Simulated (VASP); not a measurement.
Set up this calculation in VASP 6.6.1, as the native input.

```
Task                   : single point
Functional             : PBE
Potentials or basis    : VASP PAW PBE potentials, release 64 (Hf_pv, Ti_sv, N)
Cutoff                 : 520 eV
k mesh                 : 12 × 12 × 4
Occupations            : gaussian, width 0.1 eV
Spin                   : no spin polarisation
Dipole correction      : no
Further INCAR settings : ALGO = Normal; EDIFF = 1e-07; NBANDS = 41
```

The structure of Hf3TiN4 lies in POSCAR:

```
Hf3TiN4
1.0
    3.1133675810      0.0000000000      0.0000000000
   -1.5566837905      2.6962554165      0.0000000000
    0.0000000000      0.0000000000     10.7451938000
Hf Ti N
3 1 4
Direct
    0.6666666667      0.3333333333      0.5000000000
    0.3333333333      0.6666666667      0.7559590000
    0.3333333333      0.6666666667      0.2440410000
    0.6666666667      0.3333333333      0.0000000000
    0.0000000000      0.0000000000      0.6274940000
    0.0000000000      0.0000000000      0.1184420000
    0.0000000000      0.0000000000      0.8815580000
    0.0000000000      0.0000000000      0.3725060000
```

One way to write it, as run:

INCAR

```
SYSTEM = Hf3TiN4
PREC = Accurate
ENCUT = 520
EDIFF = 1E-7
ISMEAR = 0
SIGMA = 0.1
LREAL = .FALSE.
LASPH = .TRUE.
NELM = 60
ALGO = Normal
ISIF = 2
LWAVE = .FALSE.
LCHARG = .FALSE.
GGA = PE
NBANDS = 41
```

KPOINTS

```
Automatic mesh
0
G
  12 12 4
  0 0 0
```

Potentials or basis: VASP PAW PBE potentials, release 64 (Hf_pv, Ti_sv, N).

Command:

```console
$ cat potpaw_PBE.64/Hf_pv/POTCAR potpaw_PBE.64/Ti_sv/POTCAR potpaw_PBE.64/N/POTCAR > POTCAR
$ mpirun -np 1 vasp_std > vasp.out
```

Results of the run:

```
Pressure               : -1.7 GPa
Largest force          : 0.116 eV/Å
Band gap on the k mesh : zero (bands 31 and 32 overlap by 1.16 eV)
```

Caveat: spin-orbit coupling is left out, which moves the levels of the heavy elements.

Wall time 4.8 min on 1 thread of Intel(R) Xeon(R) Platinum 8488C (Sapphire Rapids) (shared host), peak memory 0.32 GiB.
